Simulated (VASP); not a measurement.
Write the native input for VASP 6.6.1 that does the following.

- Task: single point
- Functional: BLYP
- Potentials or basis: VASP PAW PBE potentials, release 64 (Y_sv)
- Cutoff: 400 eV
- k mesh: 1 × 1 × 1
- Occupations: fermi-dirac, width 0.01 eV
- Spin: collinear spin
- Starting moments: [1.0] μB
- Dipole correction: no
- Further INCAR settings: ALGO = Normal; EDIFF = 1e-06; NBANDS = 16; ISYM = 0

The structure of Y lies in POSCAR:

```
Y
1.0
   14.0000000000      0.0000000000      0.0000000000
    0.0000000000     14.4000000000      0.0000000000
    0.0000000000      0.0000000000     14.8000000000
Y
1
Direct
    0.5000000000      0.5000000000      0.5000000000
```

One way to write it, as run:

INCAR

```
SYSTEM = Y
  PREC = Accurate
  ENCUT = 400
  EDIFF = 1E-6
  ISMEAR = -1
  SIGMA = 0.01
  LREAL = .False.
  LASPH = .True.
  NELM = 200
  ALGO = Normal
  ISIF = 2
  LWAVE = .False.
  LCHARG = .False.
  ISPIN = 2
  MAGMOM = 1
  LORBIT = 11
  LMAXMIX = 4
  GGA = B5
  ALDAX = 1.0
  AGGAX = 1.0
  AGGAC = 1.0
  ALDAC = 0.0
  NBANDS = 16
  ISYM = 0
  GGA_COMPAT = .False.
```

KPOINTS

```
regular mesh
0
Gamma
  1 1 1
  0 0 0
```

Potentials or basis: VASP PAW PBE potentials, release 64 (Y_sv).

Launch:

```bash
$ cat potpaw_PBE.64/Y_sv/POTCAR > POTCAR
$ mpirun -np 1 vasp_gam > vasp.out
```

Results of the run:

The pressure is 0.0 GPa and the band gap on the k mesh is 0.41 eV. The net moment is 1.00 μB per cell and the site moments are Y +0.66 μB. The valence electrons inside the program's atomic spheres are Y 9.02.

Caveat: the PAW data sets were made with another functional, which shifts forces and pressure a little.

It took 11 min on 1 thread of Intel(R) Xeon(R) Processor (Emerald Rapids), on a shared host, peak memory 2 GiB.
